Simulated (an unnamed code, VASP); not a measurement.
## Ba2SrP2: VASP beside the unnamed code

Contents of INCAR:

```
ALGO     = Normal         # electronic algorithm
EDIFF    = 1E-6           # SCF threshold, eV
EDIFFG   = -0.08          # ionic threshold
ENCUT    = 600            # plane-wave cutoff, eV
GGA      = PE             # functional
IBRION   = 2              # ionic algorithm
ISIF     = 3              # what is computed and relaxed
ISMEAR   = 0              # smearing method
LASPH    = True           # aspherical terms in the spheres
LCHARG   = False          # write CHGCAR
LREAL    = False          # projectors in reciprocal space
LWAVE    = False          # write WAVECAR
NELM     = 80             # most SCF steps
NSW      = 36             # ionic steps
PREC     = Accurate       # precision mode
SIGMA    = 0.2            # smearing width, eV
```

KPOINTS

```
k-points
0
Gamma
  4 4 2
```

Contents of POSCAR:

```
Ba2SrP2
1.0
    4.6500000000      0.0000000000      0.0000000000
   -2.3250000000      4.0270181300      0.0000000000
    0.0000000000      0.0000000000      7.3500000000
Ba Sr P
2 1 2
Direct
    0.3333333300      0.6666666700      0.6300000000
    0.6666666700      0.3333333300      0.3700000000
    0.0000000000      0.0000000000      0.0000000000
    0.6666666700      0.3333333300      0.7700000000
    0.3333333300      0.6666666700      0.2300000000
```

Input for the unnamed code:

```yaml
crystal:
  lattice:
    - [4.65, 0.0, 0.0]
    - [-2.325, 4.02701813, 0.0]
    - [0.0, 0.0, 7.35]
  atoms:
    - { symbol: Ba, position: [0.33333333, 0.66666667, 0.63] }
    - { symbol: Ba, position: [0.66666667, 0.33333333, 0.37] }
    - { symbol: Sr, position: [0.0, 0.0, 0.0] }
    - { symbol: P, position: [0.66666667, 0.33333333, 0.77] }
    - { symbol: P, position: [0.33333333, 0.66666667, 0.23] }
basis:
  ecutwfc: 420
kpoints:
  mp_grid: { grid: [4, 4, 2] }
hamiltonian:
  xc: pbe
scf:
  occupations: { method: gaussian, width: 0.2 }
  lower_state_search: "off"
output:
  forces: true
  stress: true
  eigenvalues: true
relax:
  adjacent_minimum: "off"
  f_tol: 0.08
  max_steps: 16
  cell: { stress_tol: 0.8 }
```

Alike in both runs: task relaxation of cell and atoms; functional PBE; k mesh 4 × 4 × 2; occupations gaussian, width 0.2 eV; no spin polarisation.

```csv
,VASP,unnamed code
version,VASP 6.6.1,unnamed code
potentials or method,"VASP PAW PBE potentials, release 64 (Ba_sv, Sr_sv, P)","scalar-relativistic, plane waves, PAW"
plane-wave cutoff (eV),600,420
valence electrons in the cell,40,40
```

|  | VASP | unnamed code | unnamed code less VASP |
| --- | --- | --- | --- |
| gap on the k mesh at the Fermi level, each at its own relaxed structure (eV) | 1.40 | 1.40 | 0.000 |
| relaxed volume (Å³/atom) | 35.98 | 35.26 | -0.715 |
| relaxed length of the cell vector where the two differ most in proportion (Å) | 8.130 | 7.882 | -0.2477 |

The k mesh is coarse, so the values compare programs but aren't converged. Spin-orbit coupling is off throughout. Noted on VASP's run: the volume moved by over 15 %.

Time and hardware:

|  | VASP | unnamed code |
| --- | --- | --- |
| wall time | not given | 6 s |
| run on | 1 core | 1 thread |
| processor | Intel Xeon 6975P-C (Granite Rapids) | AMD EPYC 9R45 (Zen 5) |
| launch command | `mpirun -np 1 vasp_std > vasp.out` | `dft run input.yaml --threads 1 --pin off --max-ram 2560MiB --backend cpu --events-out ev --progress --plain --runs-dir out` |

Each run was timed once on a host shared with other jobs, which can slow it. The unnamed code's time covers its whole relaxation, of 6 steps. The unnamed code was a development build.
